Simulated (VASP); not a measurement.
Here is a VASP 6.6.1 calculation.

INCAR

```
PREC = Accurate
ENCUT = 520
EDIFF = 1E-7
ISMEAR = 0
SIGMA = 0.15
LREAL = F
LASPH = T
NELM = 100
ALGO = Fast
ISIF = 2
LWAVE = F
LCHARG = T
GGA = CA
LELF = T
LVHAR = T
NBANDS = 18
```

The input KPOINTS:

```
Automatic mesh
0
Gamma
  18 18 10
```

POSCAR

```
Ta
1.0
   -1.6512800000      1.6512800000      1.6512800000
    1.6512800000     -1.6512800000      1.6512800000
    3.3025600000      3.3025600000      0.0000000000
Ta
2
Direct
   -0.0128465211      0.0128465211      0.0000000000
    0.5128465211      0.4871534789      0.5000000000
```

Potentials or basis: VASP PAW LDA potentials, release 64 (Ta_pv).

Launch:

```bash
$ cat potpaw_LDA.64/Ta_pv/POTCAR > POTCAR
$ mpirun -np 1 vasp_std > vasp.out
```

(1) Estimate the largest force.

(2) What does it give for the band gap on the k mesh?

## Answers

(1) 0.325 eV/Å.

(2) zero (bands 11 and 12 overlap by 2.96 eV).

Caveat: the cell differs from its parent crystal (atoms displaced along a vibrational mode); the cell stands under tension; spin-orbit coupling is left out, which moves the levels of the heavy elements.

Run time: a run of the LDA single point behind this (2 atoms in its input) needed 4.1 min (wall time) on one MPI rank of Intel Xeon Platinum 8259CL (Skylake/Cascade Lake). The host was shared with other jobs.
